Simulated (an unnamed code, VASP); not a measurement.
## SiO2 in VASP and in the unnamed code

```
Si O
1.0
     4.88810    0.00000    0.00000
    -0.05485    4.72804    0.00000
     0.00000    0.00000   18.77274
Si O
4 8
Direct
  0.34698 0.36430 0.13267
  0.16774 0.87962 0.20333
  0.68434 0.70083 0.28792
  0.87187 0.13853 0.04390
  0.24193 0.21339 0.19788
  0.33212 0.73841 0.29035
  0.77072 0.83848 0.04263
  0.64161 0.28359 0.11222
  0.75759 0.40397 0.30722
  0.85216 0.78070 0.22420
  0.27522 0.68045 0.13050
  0.17937 0.23701 0.04064
```

Alike in both runs: task single point; functional LDA; k mesh 5 × 5 × 1; occupations fermi-dirac, width 0.02 eV; no spin polarisation.

|  | VASP | unnamed code |
| --- | --- | --- |
| version | VASP 6.6.1 | unnamed code |
| potentials or method | VASP PAW LDA potentials, release 64 (Si, O), cutoff 520 eV | PAW, plane waves, scalar-relativistic |
| valence electrons in the cell | 64 | 64 |

The unnamed code gave:

```
rms of the force components (eV/Å) : 3.017
```

Q: What did VASP give for the same quantities?

A: rms of the force components (eV/Å): 3.047.

LDA's correlation is that of Perdew and Zunger in VASP and of Perdew and Wang (1992) in the unnamed code. Atom by atom the forces differ by 0.086 eV/Å (rms over components).

Run times:

|  | VASP | unnamed code |
| --- | --- | --- |
| wall time | not given | 15 s |
| run on | 1 core | 2 threads |
| processor | virtual AMD Turin | Arm Neoverse V2 |
| launch command | `mpirun -np 1 vasp_std > vasp.out` | `dft run input.yaml --threads 2 --pin off --max-ram 5120MiB --backend cpu --events-out ev --progress --plain --runs-dir out` |

Each run was timed once on a shared host, so it is rough. A run may also have computed things that aren't shown. The unnamed code was a development build.
